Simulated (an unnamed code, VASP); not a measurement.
AgI in VASP and in the unnamed code

Contents of INCAR:

```
SYSTEM = AgI
PREC = Accurate ; ENCUT = 500
EDIFF = 1E-6 ; ISMEAR = 0
SIGMA = 0.01 ; LREAL = .FALSE.
LASPH = .TRUE. ; NELM = 200
ALGO = Normal ; ISIF = 2
LWAVE = .FALSE. ; LCHARG = .FALSE.
MAGMOM = 0 0 0 0 0 0 0 0 0 0 0 0 ; LORBIT = 11
LSORBIT = .TRUE. ; GGA_COMPAT = .FALSE.
LORBMOM = .TRUE. ; LMAXMIX = 4
GGA = PE ; NBANDS = 50
```

The input KPOINTS:

```
Automatic mesh
0
G
  6 6 4
  0 0 0
```

POSCAR

```
AgI
1.0
    4.6507453634      0.0000000000      0.0000000000
   -2.3253726817      4.0276636312      0.0000000000
    0.0000000000      0.0000000000      7.5997061756
Ag I
2 2
Direct
    0.6666666667      0.3333333333      0.6275234352
    0.3333333333      0.6666666667      0.1275234352
    0.6666666667      0.3333333333      0.0024765648
    0.3333333333      0.6666666667      0.5024765648
```

Input for the unnamed code:

```yaml
crystal:
  lattice:
    - [4.6507453634, 0.0, 0.0]
    - [-2.3253726817, 4.0276636312, 0.0]
    - [0.0, 0.0, 7.5997061756]
  atoms:
    - { symbol: Ag, position: [0.6666666667, 0.3333333333, 0.6275234352] }
    - { symbol: Ag, position: [0.3333333333, 0.6666666667, 0.1275234352] }
    - { symbol: I, position: [0.6666666667, 0.3333333333, 0.0024765648] }
    - { symbol: I, position: [0.3333333333, 0.6666666667, 0.5024765648] }
kpoints:
  mp_grid: { grid: [6, 6, 4] }
  band_path:
    path:
      - [0.0, 0.0, 0.0]
      - [0.5, 0.0, 0.0]
      - [0.3333333333, 0.3333333333, 0.0]
      - [0.0, 0.0, 0.5]
      - [0.5, 0.0, 0.5]
      - [0.3333333333, 0.3333333333, 0.5]
    npoints: 1
hamiltonian:
  xc: pbe
scf:
  occupations: { method: fixed }
  n_extra_bands: 10
magnetization:
  noncollinear: true
  spin_orbit: true
output:
  forces: true
  stress: true
  eigenvalues: true
```

Alike in both runs: task single point; functional PBE; k mesh 6 × 6 × 4; non-collinear spin, spin-orbit coupling.

|  | VASP | unnamed code |
| --- | --- | --- |
| version | VASP 6.6.1 | unnamed code |
| potentials or method | VASP PAW PBE potentials, release 64 (Ag, I) | plane waves, PAW |
| plane-wave cutoff (eV) | 500 | 420 |
| occupations | gaussian, width 0.01 eV | fixed |
| valence electrons in the cell | 36 | 72 |

|  | VASP | unnamed code | unnamed code less VASP |
| --- | --- | --- | --- |
| pressure (GPa) | 0.6 | 0.6 | +0.04 |

VASP's potentials hold 36 valence electrons a cell and the unnamed code's 72, so a difference there can come from the potentials and not from the codes.

Run times:

|  | VASP | unnamed code |
| --- | --- | --- |
| wall time | not given | 29 s |
| run on | 1 core | 2 threads |
| processor | virtual AMD Turin | Intel Xeon 6975P-C (Granite Rapids) |
| launch command | `mpirun -np 1 vasp_ncl > vasp.out` | `dft run input.yaml --threads 2 --pin off --max-ram 2211MiB --backend cpu --events-out ev --progress --plain --runs-dir out` |

Each run was timed once on a host shared with other jobs, which can slow it. A run may also have computed things that aren't shown. The unnamed code was a development build. These times show the scale of the cost.
